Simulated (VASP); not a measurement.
Wanted: the native input for a VASP 6.6.1 run.

| Item | Value |
| --- | --- |
| Task | relaxation of cell and atoms |
| Functional | PBE |
| Potentials or basis | VASP PAW PBE potentials, release 64 (Rh_pv) |
| Cutoff | 500 eV |
| k mesh | 14 × 14 × 14 |
| Occupations | fermi-dirac, width 0.1 eV |
| Spin | no spin polarisation |
| Target pressure | 5 GPa |
| Dipole correction | no |
| Further INCAR settings | ALGO = Normal; EDIFF = 1e-07; IBRION = 2; EDIFFG = -0.01; NSW = 80; ISIF = 3 |

The structure of Rh lies in POSCAR:

```
Rh
1.0
    0.0000000000      1.8978500000      1.8978500000
    1.8978500000      0.0000000000      1.8978500000
    1.8978500000      1.8978500000      0.0000000000
Rh
1
Direct
    0.0000000000      0.0000000000      0.0000000000
```

These files were run (other wordings do the same):

INCAR

```
  PREC = Accurate
  ENCUT = 500
  EDIFF = 1E-7
  ISMEAR = -1
  SIGMA = 0.1
  LREAL = F
  LASPH = T
  NELM = 120
  ALGO = Normal
  ISIF = 3
  LWAVE = F
  LCHARG = F
  GGA = PE
  IBRION = 2
  NSW = 80
  EDIFFG = -0.01
  PSTRESS = 50.0
  GGA_COMPAT = F
  NELMIN = 4
```

KPOINTS

```
Automatic mesh
0
Gamma
  14 14 14
```

Potentials or basis: VASP PAW PBE potentials, release 64 (Rh_pv).

Launch:

```console
$ cat potpaw_PBE.64/Rh_pv/POTCAR > POTCAR
$ mpirun -np 1 vasp_std > vasp.out
```

It gave:

| Property | Result |
| --- | --- |
| Relaxed volume | 13.81 Å³/atom |
| Relaxed cell | a = 2.693 Å, b = 2.693 Å, c = 2.693 Å, α = 60.00°, β = 60.00°, γ = 60.00° |
| Space group after relaxing (to 0.1 Å) | Fm-3m (No. 225) |
| Energy change on relaxing (the run minimises the enthalpy) | -5.7 meV/atom |
| Ionic steps | 3 |
| Pressure after relaxing | 5.0 GPa |
| Band gap on the k mesh | zero (an odd number of electrons rules out a gap without spin polarisation) |

Caveat: the cell is relaxed towards a set pressure, so the run minimises the enthalpy, not the energy.

Wall time 28 s on 1 thread of AMD EPYC 7R43 64-Core Processor (Zen 3), on a shared host, peak memory 0.11 GiB.
